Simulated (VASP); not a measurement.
A run of VASP 6.6.1 is set up as follows.

File INCAR:

```
SYSTEM = TaS2
PREC = Accurate ; ENCUT = 400
EDIFF = 1E-6 ; ISMEAR = 0
SIGMA = 0.04 ; LREAL = .FALSE.
LASPH = .TRUE. ; NELM = 120
ALGO = Normal ; ISIF = 2
LWAVE = .FALSE. ; LCHARG = .TRUE.
LDIPOL = .TRUE. ; IDIPOL = 3
DIPOL = 0.5 0.5 0.622 ; GGA = PS
IVDW = 12 ; LELF = .TRUE.
LVHAR = .TRUE. ; LVACPOTAV = .TRUE.
NBANDS = 18 ; GGA_COMPAT = .FALSE.
NELMDL = -8
```

KPOINTS

```
Automatic mesh
0
G
  12 12 1
  0 0 0
```

Contents of POSCAR:

```
TaS2
1.0
    3.2742289467      0.0000000000      0.0000000000
   -1.6371144734      2.8355654456      0.0000000000
    0.0000000000      0.0000000000     24.6800000000
S Ta
2 1
Direct
    0.0000000000      0.0000000000      0.5587679122
    0.0000000000      0.0000000000      0.6852940790
    0.3333333333      0.6666666667      0.6216973925
```

Potentials or basis: VASP PAW PBE potentials, release 64 (S, Ta_pv).

Command:

```console
$ cat potpaw_PBE.64/S/POTCAR potpaw_PBE.64/Ta_pv/POTCAR > POTCAR
$ mpirun -np 1 vasp_std > vasp.out
```

Task: Predict the largest force.

Result: 0.202 eV/Å.

Task: Predict the dispersion energy per atom.

Result: -0.239 eV.

Forces on the atoms (eV/Å):
```
S    0.000  0.000 -0.144
S    0.000  0.000 -0.058
Ta   0.000  0.000  0.202
```

Caveat: the PAW data sets were made with another functional, which shifts forces and pressure a little.

Cost: the PBEsol+D3(BJ) single point behind this (3 atoms in its input) took 41 s of wall time on one MPI rank of Intel Xeon 6975P-C (Granite Rapids). The host was shared, so the time is rough.
